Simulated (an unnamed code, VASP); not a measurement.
## Two plane-wave programs on LiBe2

File INCAR:

```
ALGO = Normal
EDIFF = 1E-7
EDIFFG = -0.04
ENCUT = 600
GGA = PE
IBRION = 2
ISIF = 3
ISMEAR = 0
LASPH = T
LCHARG = F
LREAL = F
LWAVE = F
NELM = 60
NSW = 90
PREC = Accurate
SIGMA = 0.1
```

File KPOINTS:

```
k-points
0
Gamma
  6 6 6
```

Contents of POSCAR:

```
LiBe2
1.0
    4.0927080800      0.0000000000      0.0000000000
   -2.0463540400      3.5443891700      0.0000000000
    0.0000000000      0.0000000000      2.5088300500
Li Be
1 2
Direct
    0.6666666700      0.3333333300      0.5000000000
    0.0000000000      0.0000000000      0.0000000000
    0.3333333300      0.6666666700      0.5000000000
```

Input for the unnamed code:

```yaml
crystal:
  lattice:
    - [4.09270808, 0.0, 0.0]
    - [-2.04635404, 3.54438917, 0.0]
    - [0.0, 0.0, 2.50883005]
  atoms:
    - { symbol: Li, position: [0.66666667, 0.33333333, 0.5] }
    - { symbol: Be, position: [0.0, 0.0, 0.0] }
    - { symbol: Be, position: [0.33333333, 0.66666667, 0.5] }
basis:
  ecutwfc: 420
kpoints:
  mp_grid: { grid: [6, 6, 6] }
hamiltonian:
  xc: pbe
scf:
  occupations: { method: gaussian, width: 0.1 }
  lower_state_search: "off"
output:
  forces: true
  stress: true
  eigenvalues: true
relax:
  adjacent_minimum: "off"
  f_tol: 0.04
  max_steps: 70
  cell: { stress_tol: 0.4 }
```

Alike in both runs: task relaxation of cell and atoms; functional PBE; k mesh 6 × 6 × 6; occupations gaussian, width 0.1 eV; no spin polarisation.

```csv
,VASP,unnamed code
version,VASP 6.6.1,unnamed code
potentials or method,"VASP PAW PBE potentials, release 64 (Li_sv, Be), cutoff 600 eV","scalar-relativistic, plane waves, PAW"
valence electrons in the cell,7,7
```

|  | VASP | unnamed code | unnamed code less VASP |
| --- | --- | --- | --- |
| gap on the k mesh at the Fermi level, each at its own relaxed structure (eV) | none | none | - |
| relaxed volume (Å³/atom) | 9.42 | 9.40 | -0.022 |
| relaxed cell length with the largest relative difference (Å) | 2.186 | 2.181 | -0.0041 |

A gap of «none» marks a metal or a gap that the smearing closes.

The k mesh is coarse, so the values compare programs but aren't converged. Noted on VASP's run: the cutoff is short for stress, so the pressure is rough; the volume moved by over 15 %.

Run times:

- unnamed code: 8.2 s of wall time on 1 thread of an Arm Neoverse V1, started by `dft run input.yaml --threads 1 --pin off --max-ram 2048MiB --backend cpu --events-out ev --progress --plain --runs-dir out`.

Each time is that of a single run on a shared host, so it is rough. The unnamed code's time covers its whole relaxation, of 7 steps. The unnamed code was a development build. These times show the scale of the cost.
